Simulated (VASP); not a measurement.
# Y2Be2Pb (P4/mmm) in VASP: a series of runs

Y2Be2Pb is run at these levels: PBE; tasks: single point, relaxation of cell and atoms.

Everything below comes from runs of VASP 6.6.1. Logs are shortened: lines on timing, memory, paths and dates and some standing lists are left out, and cuts for length are marked.

**1. The cell of the first run**

Symmetry: P4/mmm, No. 123, tetragonal system. The conventional cell has a = 4.219 Å, b = 4.219 Å, c = 5.723 Å, α = 90.00°, β = 90.00°, γ = 90.00°. Y (site symmetry mmm) has 4 Be at 2.58 Å and 4 Y at 2.98 Å within 3.4 Å. Within 3.4 Å of Be (site symmetry 4mm) lie 4 Y at 2.58 Å and 2 Be at 2.75 to 2.98 Å and 4 Pb at 3.28 Å. Within 4.3 Å of Pb (site symmetry 4/mmm) lie 8 Be at 3.28 Å and 8 Y at 3.56 Å and 4 Pb at 4.22 Å.

The cell was generated, and may not be a known phase.

**2. Single point, PBE**

INCAR reads:

```
PREC = Accurate ; ENCUT = 520
EDIFF = 1E-6 ; ISMEAR = 0
SIGMA = 0.1 ; LREAL = F
LASPH = T ; NELM = 60
ALGO = Fast ; ISIF = 2
LWAVE = F ; LCHARG = F
GGA = PE ; NBANDS = 28
```

KPOINTS reads:

```
regular mesh
0
Gamma
  4 4 4
```

POSCAR reads:

```
Y2Be2Pb
1.0
    4.2193275000      0.0000000000      0.0000000000
    0.0000000000      4.2193275000      0.0000000000
    0.0000000000      0.0000000000      5.7233935300
Y Be Pb
2 2 1
Direct
    0.0000000000      0.5000000000      0.5000000000
    0.5000000000      0.0000000000      0.5000000000
    0.5000000000      0.5000000000      0.2399999900
    0.5000000000      0.5000000000      0.7600000100
    0.0000000000      0.0000000000      0.0000000000
```

Potentials or basis: VASP PAW PBE potentials, release 64 (Y_sv, Be, Pb_d).

Command:

```bash
cat potpaw_PBE.64/Y_sv/POTCAR potpaw_PBE.64/Be/POTCAR potpaw_PBE.64/Pb_d/POTCAR > POTCAR
mpirun -np 1 vasp_std > vasp.out
```

OUTCAR:

```text
PREC = Accurate
   ENCUT = 520
   EDIFF = 1E-6
   ISMEAR = 0
   LREAL = F
   LASPH = T
   NELM = 60
   ISIF = 2
   GGA = PE

 ion  position               nearest neighbor table
   1  0.000  0.500  0.500-   3 2.58   4 2.58   3 2.58   4 2.58   2 2.98   2 2.98   2 2.98   2 2.98
                             5 3.56   5 3.56   5 3.56   5 3.56
   2  0.500  0.000  0.500-   3 2.58   4 2.58   3 2.58   4 2.58   1 2.98   1 2.98   1 2.98   1 2.98
                             5 3.56   5 3.56   5 3.56   5 3.56
   3  0.500  0.500  0.240-   1 2.58   2 2.58   2 2.58   1 2.58
   4  0.500  0.500  0.760-   1 2.58   2 2.58   2 2.58   1 2.58
   5  0.000  0.000  0.000-   1 3.56   2 3.56   1 3.56   2 3.56   1 3.56   1 3.56   2 3.56   2 3.56

  LATTYP: Found a simple tetragonal cell.
 ALAT       =     4.2193275000
 C/A-ratio  =     1.3564705584

  Lattice vectors:

 A1 = (   4.2193275000,   0.0000000000,   0.0000000000)
 A2 = (   0.0000000000,   4.2193275000,   0.0000000000)
 A3 = (   0.0000000000,   0.0000000000,   5.7233935300)

Analysis of symmetry for initial positions (statically):
=====================================================================
 Subroutine PRICEL returns:
 Original cell was already a primitive cell.

 Routine SETGRP: Setting up the symmetry group for a
 simple tetragonal supercell.

 Subroutine GETGRP returns: Found 16 space group operations
 (whereof 16 operations were pure point group operations)
 out of a pool of 16 trial point group operations.

The static configuration has the point symmetry D_4h.

Analysis of symmetry for dynamics (positions and initial velocities):
=====================================================================
 Subroutine PRICEL returns:
 Original cell was already a primitive cell.

 Routine SETGRP: Setting up the symmetry group for a
 simple tetragonal supercell.

 Subroutine GETGRP returns: Found 16 space group operations
 (whereof 16 operations were pure point group operations)
 out of a pool of 16 trial point group operations.

The dynamic configuration has the point symmetry D_4h.

 Subroutine INISYM returns: Found 16 space group operations
 (whereof 16 operations are pure point group operations),
 and found     1 'primitive' translations

----------------------------------------------------------------------------------------

                                     Primitive cell

  volume of cell :     101.8920

  direct lattice vectors                    reciprocal lattice vectors
     4.219327500  0.000000000  0.000000000     0.237004594  0.000000000  0.000000000
     0.000000000  4.219327500  0.000000000     0.000000000  0.237004594  0.000000000
     0.000000000  0.000000000  5.723393530     0.000000000  0.000000000  0.174721517

  length of vectors
     4.219327500  4.219327500  5.723393530     0.237004594  0.237004594  0.174721517

  position of ions in fractional coordinates (direct lattice)
     0.000000000  0.500000000  0.500000000
     0.500000000  0.000000000  0.500000000
     0.500000000  0.500000000  0.239999990
     0.500000000  0.500000000  0.760000010
     0.000000000  0.000000000  0.000000000

  ion indices of the primitive-cell ions
   primitive index   ion index
                 1           1
                 2           2
                 3           3
                 4           4
                 5           5

----------------------------------------------------------------------------------------

 KPOINTS: regular mesh

Automatic generation of k-mesh.
 Grid dimensions read from file:
 generate k-points for:    4    4    4

 Generating k-lattice:

  Cartesian coordinates                     Fractional coordinates (reciprocal lattice)
     0.059251148  0.000000000  0.000000000     0.250000000  0.000000000  0.000000000
     0.000000000  0.059251148  0.000000000     0.000000000  0.250000000  0.000000000
     0.000000000  0.000000000  0.043680379     0.000000000  0.000000000  0.250000000

  Length of vectors
     0.059251148  0.059251148  0.043680379

  Shift w.r.t. Gamma in fractional coordinates (k-lattice)
     0.000000000  0.000000000  0.000000000

 Subroutine IBZKPT returns following result:
 ===========================================

 Found     18 irreducible k-points:

 Following reciprocal coordinates:
            Coordinates               Weight
  0.000000  0.000000  0.000000      1.000000
  0.250000  0.000000  0.000000      4.000000
  0.500000  0.000000  0.000000      2.000000
  0.250000  0.250000  0.000000      4.000000
  0.500000  0.250000  0.000000      4.000000
  0.500000  0.500000  0.000000      1.000000
[... 10 lines left out ...]
  0.500000  0.250000  0.500000      4.000000
  0.500000  0.500000  0.500000      1.000000
   k-points           NKPTS =     18   k-points in BZ     NKDIM =     18   number of bands    NBANDS=     28
   number of dos      NEDOS =    301   number of ions     NIONS =      5
   total plane-waves  NPLWV =  49152
   dimension x,y,z NGX =    32 NGY =   32 NGZ =   48
   dimension x,y,z NGXF=    64 NGYF=   64 NGZF=   96
   ions per type =               2   2   1
   NGX,Y,Z   is equivalent  to a cutoff of  12.61, 12.61, 13.94 a.u.
   NGXF,Y,Z  is equivalent  to a cutoff of  25.22, 25.22, 27.88 a.u.
 SYSTEM =  unknown system
   PREC   = accura    normal or accurate (medium, high low for compatibility)
   ISTART =      0    job   : 0-new  1-cont  2-samecut
   ICHARG =      2    charge: 1-file 2-atom 10-const
   ISPIN  =      1    spin polarized calculation?
   LNONCOLLINEAR =      F non collinear calculations
   LSORBIT =      F    spin-orbit coupling
   LASPH  =      T    aspherical Exc in radial PAW
   ENCUT  =  520.0 eV  38.22 Ry    6.18 a.u.   7.85  7.85 10.64*2*pi/ulx,y,z
   NELM   =     60;   NELMIN=  2; NELMDL= -5     # of ELM steps
   EDIFF  = 0.1E-05   stopping-criterion for ELM
   LREAL  =      F    real-space projection
   EDIFFG = 0.1E-04   stopping-criterion for IOM
   NSW    =      0    number of steps for IOM
   IBRION =     -1    ionic relax: 0-MD 1-quasi-New 2-CG
   NFREE  =      0    steps in history (QN), initial steepest desc. (CG)
   ISIF   =      2    stress and relaxation
   ISYM   =      2    0-nonsym 1-usesym 2-fastsym
   POTIM  = 0.5000    time-step for ionic-motion
   TEBEG  =    0.0;   TEEND  =   0.0 temperature during run
   PSTRESS=    0.0 pullay stress
   NELECT =      40.0000    total number of electrons
   NUPDOWN=      -1.0000    fix difference up-down
   EMIN   =  10.00;   EMAX   =-10.00  energy-range for DOS
   EFERMI =   0.00;   METHOD = LEGACY
   ISMEAR =     0;   SIGMA  =   0.10  broadening in eV -4-tet -1-fermi 0-gaus
   EFERMI_NEDOS =   21; number of points for ismear=-14 and -15
   IALGO  =     68    algorithm
   IMIX   =      4    mixing-type and parameters
     AMIX     =   0.40;   BMIX     =  1.00
     AMIX_MAG =   1.60;   BMIX_MAG =  1.00
  volume/ion in A,a.u.               =      20.38       137.52
  Fermi-wavevector in a.u.,A,eV,Ry     =   1.198712  2.265237 19.550349  1.436910
  Thomas-Fermi vector in A             =   2.334594
   LORBIT       =      0    0 simple, 1 ext, 2 COOP (PROOUT), +10 PAW based schemes
   GGA     = PE    functional components
   LHFCALC =     F    Hartree Fock is set to
   AEXX    =    0.0000 exact exchange contribution
   IVDW    =     0    specifies the selected vdW correction
   LEPSILON=     F    determine dielectric tensor
   LRPA    =     F    only Hartree local field effects (RPA)
 non-spin polarized calculation
 RMM-DIIS sequential band-by-band and
 Gauss-broadening in eV      SIGMA  =   0.10
  energy-cutoff  :      520.00
  volume of cell :      101.89
 maximum number of plane-waves:      2768
 NGX is ok and might be reduce to    32

 number of electron      40.0000003 magnetization

 Free energy of the ion-electron system (eV)
  ---------------------------------------------------
  ext. energy  EPLUGINS =         0.00000000
  ---------------------------------------------------
  free energy    TOTEN  =       -20.38114479 eV

  energy without entropy =      -20.35242612  energy(sigma->0) =      -20.36678546

 E-fermi :   5.1885     XC(G=0): -10.1837

 val. band max:        5.1706827690   @ k =   0.2500   0.0000   0.0000
 cond. band min:       5.1922814933   @ k =   0.5000   0.2500   0.5000
 fundamental gap:      0.0215987244
 Fermi energy:         5.1884920312

 k-point     1 :       0.0000    0.0000    0.0000
  band No.  band energies     occupation
      1     -36.8831      2.00000
      2     -36.5111      2.00000
      3     -17.5290      2.00000
      4     -17.5290      2.00000
      5     -17.0299      2.00000
      6     -16.5926      2.00000
[... 20 lines left out ...]
     27       9.5658      0.00000
     28       9.6046      0.00000

 k-point     2 :       0.2500    0.0000    0.0000
  band No.  band energies     occupation
      1     -36.8287      2.00000
      2     -36.5657      2.00000
      3     -17.3900      2.00000
      4     -17.3580      2.00000
      5     -16.9661      2.00000
      6     -16.6568      2.00000
[... 20 lines left out ...]
     27       9.2491      0.00000
     28       9.7430      0.00000

 k-point     3 :       0.5000    0.0000    0.0000
  band No.  band energies     occupation
      1     -36.6975      2.00000
      2     -36.6971      2.00000
      3     -17.0165      2.00000
      4     -16.9643      2.00000
      5     -16.9556      2.00000
      6     -16.8859      2.00000
[... 20 lines left out ...]
     27       8.6515      0.00000
     28       9.6334      0.00000

 k-point     4 :       0.2500    0.2500    0.0000
  band No.  band energies     occupation
      1     -36.7891      2.00000
      2     -36.6030      2.00000
      3     -17.6661      2.00000
      4     -17.0645      2.00000
      5     -16.9194      2.00000
      6     -16.8463      2.00000
[... 392 lines left out ...]
     27       8.1567      0.00000
     28       9.9115      0.00000

 k-point    17 :       0.5000    0.2500    0.5000
  band No.  band energies     occupation
      1     -36.6950      2.00000
      2     -36.6948      2.00000
      3     -17.5607      2.00000
      4     -17.5457      2.00000
      5     -16.8104      2.00000
      6     -16.8073      2.00000
[... 20 lines left out ...]
     27       8.5385      0.00000
     28       8.8034      0.00000

 k-point    18 :       0.5000    0.5000    0.5000
  band No.  band energies     occupation
      1     -36.6926      2.00000
      2     -36.6926      2.00000
      3     -17.7974      2.00000
      4     -17.7939      2.00000
      5     -16.8037      2.00000
      6     -16.8037      2.00000
[... 20 lines left out ...]
     27       8.4826      0.00000
     28       9.5738      0.00000

------------------------ aborting loop because EDIFF is reached ----------------------------------------

  FORCE on cell =-STRESS in cart. coord.  units (eV):
  Direction    XX          YY          ZZ          XY          YZ          ZX
  --------------------------------------------------------------------------------------
  -------------------------------------------------------------------------------------
  Total        8.3541785      8.3541785      1.4059087      0.0000000      0.0000000      0.0000000
  in kB      131.3633616    131.3633616     22.1068889      0.0000000      0.0000000      0.0000000
  external PRESSURE =      94.9445374 kB  Pullay stress =       0.0000000 kB

 VOLUME and BASIS-vectors are now :
 -----------------------------------------------------------------------------
  energy-cutoff  :      520.00
  volume of cell :      101.89
      direct lattice vectors                 reciprocal lattice vectors
     4.219327500  0.000000000  0.000000000     0.237004594  0.000000000  0.000000000
     0.000000000  4.219327500  0.000000000     0.000000000  0.237004594  0.000000000
     0.000000000  0.000000000  5.723393530     0.000000000  0.000000000  0.174721517

 POSITION                                       TOTAL-FORCE (eV/Angst)
 -----------------------------------------------------------------------------------
      0.00000      2.10966      2.86170        -0.000000     -0.000000      0.000000
      2.10966      0.00000      2.86170        -0.000000     -0.000000      0.000000
      2.10966      2.10966      1.37361        -0.000000      0.000000     -2.552931
      2.10966      2.10966      4.34978         0.000000      0.000000      2.552931
      0.00000      0.00000      0.00000        -0.000000     -0.000000      0.000000
 -----------------------------------------------------------------------------------
    total drift:                                0.000000      0.000000     -0.000000

  FREE ENERGIE OF THE ION-ELECTRON SYSTEM (eV)
  ---------------------------------------------------
  free  energy   TOTEN  =       -20.3811447942 eV

  energy  without entropy=      -20.3524261233  energy(sigma->0) =      -20.36678546
```

It took 2 min on 1 thread of Intel Xeon Platinum 8259CL at 2.50GHz (Skylake/Cascade Lake), shared host; peak memory 0.25 GiB.

Results:

```yaml
Free_energy: -20.3811 eV
Pressure: 9.5 GPa
Largest_force: 2.553 eV/Å
Band_gap_on_the_k_mesh: zero (bands 20 and 21 overlap by 1.16 eV)
```

Forces on the atoms (eV/Å):
```
Y    0.000  0.000  0.000
Y    0.000  0.000  0.000
Be   0.000  0.000 -2.553
Be   0.000  0.000  2.553
Pb   0.000  0.000  0.000
```

Caveat: the k points lie up to 0.37 Å⁻¹ apart, too coarse for converged energies and pressures of a metal; spin-orbit coupling is left out, which moves the levels of the heavy elements; forces of over 1 eV/Å act on the atoms, so gaps and moduli don't describe the material at rest.

**3. Single point, PBE**

This run uses another cell than the first one, of 22.87 Å³/atom.

INCAR reads:

```
SYSTEM = Y2Be2Pb
  PREC = Accurate
  ENCUT = 520
  EDIFF = 1E-6
  ISMEAR = 0
  SIGMA = 0.1
  LREAL = .FALSE.
  LASPH = .TRUE.
  NELM = 80
  ALGO = Normal
  ISIF = 2
  LWAVE = .FALSE.
  LCHARG = .FALSE.
  GGA = PE
  NBANDS = 28
```

KPOINTS reads:

```
Automatic mesh
0
G
  4 4 4
  0 0 0
```

POSCAR reads:

```
Y2Be2Pb
1.0
    5.3872236445      0.0000000000      0.0000000000
    0.0000000000      5.3872236445      0.0000000000
    0.0000000000      0.0000000000      3.9396896936
Y Be Pb
2 2 1
Direct
    0.0000000000      0.5000000000      0.5000000000
    0.5000000000      0.0000000000      0.5000000000
    0.5000000000      0.5000000000      0.2526849044
    0.5000000000      0.5000000000      0.7473150956
    0.0000000000      0.0000000000      0.0000000000
```

Potentials or basis: VASP PAW PBE potentials, release 64 (Y_sv, Be, Pb_d).

Command:

```bash
cat potpaw_PBE.64/Y_sv/POTCAR potpaw_PBE.64/Be/POTCAR potpaw_PBE.64/Pb_d/POTCAR > POTCAR
mpirun -np 1 vasp_std > vasp.out
```

Run time: 58 s. Hardware: 1 thread of Intel Xeon Platinum 8259CL at 2.50GHz (Skylake/Cascade Lake), shared host; peak memory 0.25 GiB.

Results (log left out):

- Free energy: -23.5042 eV
- Pressure: 0.0 GPa
- Largest force: 0.012 eV/Å
- Band gap on the k mesh: zero (bands 20 and 21 overlap by 1.69 eV)

Forces on the atoms (eV/Å):
```
Y    0.000  0.000  0.000
Y    0.000  0.000  0.000
Be   0.000  0.000 -0.012
Be   0.000  0.000  0.012
Pb   0.000  0.000  0.000
```

Levels at points of the mesh, in eV from the Fermi level:
| k point | band 17 | band 18 | band 19 | band 20 | band 21 | band 22 | band 23 | band 24 |
| --- | --- | --- | --- | --- | --- | --- | --- | --- |
| (0.00, 0.00, 0.00) | -1.78 | -1.39 | -0.18 | -0.13 | 1.29 | 1.56 | 1.56 | 1.59 |
| (0.50, 0.00, 0.00) | -2.02 | -1.29 | -1.24 | -0.18 | 0.35 | 0.58 | 1.26 | 1.77 |
| (0.50, 0.50, 0.00) | -4.04 | -0.48 | -0.48 | -0.20 | -0.07 | 0.53 | 0.53 | 0.99 |
| (0.00, 0.00, 0.50) | -2.75 | -2.29 | -2.29 | 0.22 | 0.67 | 0.67 | 1.45 | 1.45 |
| (0.50, 0.00, 0.50) | -3.18 | -1.53 | -0.69 | -0.31 | 0.24 | 0.64 | 1.16 | 1.24 |
| (0.50, 0.50, 0.50) | -2.14 | -1.49 | -1.49 | -1.47 | -1.47 | 1.44 | 1.44 | 2.23 |

Caveat: the k points lie up to 0.40 Å⁻¹ apart, too coarse for converged energies and pressures of a metal; spin-orbit coupling is left out, which moves the levels of the heavy elements.

[end of part 1 of 3]

The gap in the log of VASP goes by the Fermi energy; the results here count the filled bands.